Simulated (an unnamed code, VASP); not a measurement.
Cu: VASP beside the unnamed code

The input INCAR:

```
SYSTEM = Cu
ALGO = Fast ; EDIFF = 1E-7
ENCUT = 520 ; GGA = CA
ISIF = 2 ; ISMEAR = 0
LASPH = .TRUE. ; LCHARG = .TRUE.
LELF = .TRUE. ; LREAL = .FALSE.
LVHAR = .TRUE. ; LWAVE = .FALSE.
NBANDS = 18 ; NELM = 100
PREC = Accurate ; SIGMA = 0.15
```

KPOINTS

```
k-points
0
G
  20 20 12
  0 0 0
```

The input POSCAR:

```
Cu
1.0
   -1.4273957350      1.4273957350      1.3410790631
    1.4273957350     -1.4273957350      1.3410790631
    2.8547914700      2.8547914700      0.0000000000
Cu
2
Direct
   -0.0540609439     -0.0540609439      0.0000000000
    0.5540609439      0.5540609439      0.5000000000
```

Input for the unnamed code:

```yaml
crystal:
  lattice:
    - [-1.427395735, 1.427395735, 1.3410790631]
    - [1.427395735, -1.427395735, 1.3410790631]
    - [2.85479147, 2.85479147, 0.0]
  atoms:
    - { symbol: Cu, position: [-0.0540609439, -0.0540609439, 0.0] }
    - { symbol: Cu, position: [0.5540609439, 0.5540609439, 0.5] }
basis:
  ecutwfc: 520.0
kpoints:
  mp_grid: { grid: [20, 20, 12] }
hamiltonian:
  xc: lda
  pseudopotentials: { kind: paw, paw: { folder: soft_1 } }
scf:
  occupations: { method: gaussian, width: 0.15 }
output:
  forces: true
  stress: true
  eigenvalues: true
```

Change from the starting cell: mode 1 frozen in at +0.000 Å and mode 5 at -0.145 Å (largest displacements).

Alike in both runs: task single point; functional LDA; k mesh 20 × 20 × 12; occupations gaussian, width 0.15 eV; no spin polarisation.

|  | VASP | unnamed code |
| --- | --- | --- |
| version | VASP 6.6.1 | unnamed code |
| potentials or method | VASP PAW LDA potentials, release 64 (Cu), cutoff 520 eV | scalar-relativistic, plane waves, PAW |
| valence electrons in the cell | 22 | 38 |

VASP gave:

```
gap on the k mesh at the Fermi level (eV)                     : none
pressure (GPa)                                                : 4.1
traceless stress, the component that is largest in VASP (GPa) : 4.81
rms of the force components (eV/Å)                            : 0.572
```

Task: What did the unnamed code give for the same quantities?

Result: gap on the k mesh at the Fermi level (eV): none; pressure (GPa): 3.2; traceless stress, the component that is largest in VASP (GPa): 4.83; rms of the force components (eV/Å): 0.571.

LDA's correlation is that of Perdew and Zunger in VASP and of Perdew and Wang (1992) in the unnamed code. Atom by atom the forces differ by 0.001 eV/Å (rms over components). A gap of «none» marks a metal or a gap that the smearing closes. VASP's potentials hold 22 valence electrons a cell and the unnamed code's 38, so a difference there can come from the potentials and not from the codes.

How long it took:

- unnamed code: 19 s of wall time on 2 threads of an Arm Neoverse V1, started by `dft run input.yaml --threads 2 --pin off --max-ram 4096MiB --backend cpu --events-out ev --progress --plain --runs-dir out`.

Each time is that of a single run on a shared host, so it is rough. A time includes anything else that the run computed. The unnamed code was a development build.
